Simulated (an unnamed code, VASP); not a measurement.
**One calculation of As, two programs**

Contents of INCAR:

```
SYSTEM = As
PREC = Accurate
ENCUT = 510
EDIFF = 1E-6
ISMEAR = 0
SIGMA = 0.1
LREAL = .FALSE.
LASPH = .TRUE.
NELM = 120
ALGO = Normal
ISIF = 2
LWAVE = .FALSE.
LCHARG = .FALSE.
GGA = PE
IVDW = 12
NBANDS = 38
GGA_COMPAT = .FALSE.
```

The input KPOINTS:

```
Automatic mesh
0
G
  6 6 4
  0 0 0
```

Contents of POSCAR:

```
As
1.0
    1.8259429100     -5.6934005800      0.0000000000
    1.8259429100      5.6934005800      0.0000000000
    0.0000000000      0.0000000000      4.7398728700
As
4
Direct
    0.1045582800      0.8954417200      0.0735437500
    0.8954417200      0.1045582800      0.9264562500
    0.3954417200      0.6045582800      0.5735437500
    0.6045582800      0.3954417200      0.4264562500
```

Input for the unnamed code:

```yaml
crystal:
  lattice:
    - [1.82594291, -5.69340058, 0.0]
    - [1.82594291, 5.69340058, 0.0]
    - [0.0, 0.0, 4.73987287]
  atoms:
    - { symbol: As, position: [0.10455828, 0.89544172, 0.07354375] }
    - { symbol: As, position: [0.89544172, 0.10455828, 0.92645625] }
    - { symbol: As, position: [0.39544172, 0.60455828, 0.57354375] }
    - { symbol: As, position: [0.60455828, 0.39544172, 0.42645625] }
basis:
  ecutwfc: 420
kpoints:
  mp_grid: { grid: [6, 6, 4] }
hamiltonian:
  xc: pbe
  dispersion: d3bj
  pseudopotentials: { kind: paw, paw: { folder: soft_1 } }
scf:
  occupations: { method: gaussian, width: 0.1 }
output:
  forces: true
  stress: true
  eigenvalues: true
```

Alike in both runs: task single point; functional PBE; dispersion D3(BJ); k mesh 6 × 6 × 4; occupations gaussian, width 0.1 eV; no spin polarisation.

```csv
,VASP,unnamed code
version,VASP 6.6.1,unnamed code
potentials or method,"VASP PAW PBE potentials, release 64 (As_d)","scalar-relativistic, plane waves, PAW"
plane-wave cutoff (eV),510,420
valence electrons in the cell,60,60
```

|  | VASP | unnamed code | unnamed code less VASP |
| --- | --- | --- | --- |
| gap on the k mesh at the Fermi level (eV) | 0.01 | 0.01 | +0.003 |
| least direct gap on the mesh (eV) | 0.01 | 0.01 | +0.003 |
| pressure (GPa) | -0.6 | -0.7 | -0.10 |
| traceless stress, the component that is largest in VASP (GPa) | 0.58 | 0.59 | +0.017 |
| rms of the force components (eV/Å) | 0.190 | 0.185 | -0.0053 |

Atom by atom the forces differ by 0.005 eV/Å (rms over components).

Cost of the runs:

|  | unnamed code | VASP |
| --- | --- | --- |
| wall time | 4.6 s | not given |
| run on | 2 threads | 1 core |
| processor | Intel Xeon Platinum 8175M (Skylake/Cascade Lake) | Intel Xeon Platinum 8259CL (Skylake/Cascade Lake) |
| launch command | `dft run input.yaml --threads 2 --pin off --max-ram 5120MiB --backend cpu --events-out ev --progress --plain --runs-dir out` | `mpirun -np 1 vasp_std > vasp.out` |

Each run was timed once on a shared host, so it is rough. A run may also have computed things that aren't shown. The unnamed code was a development build. These times show the scale of the cost.
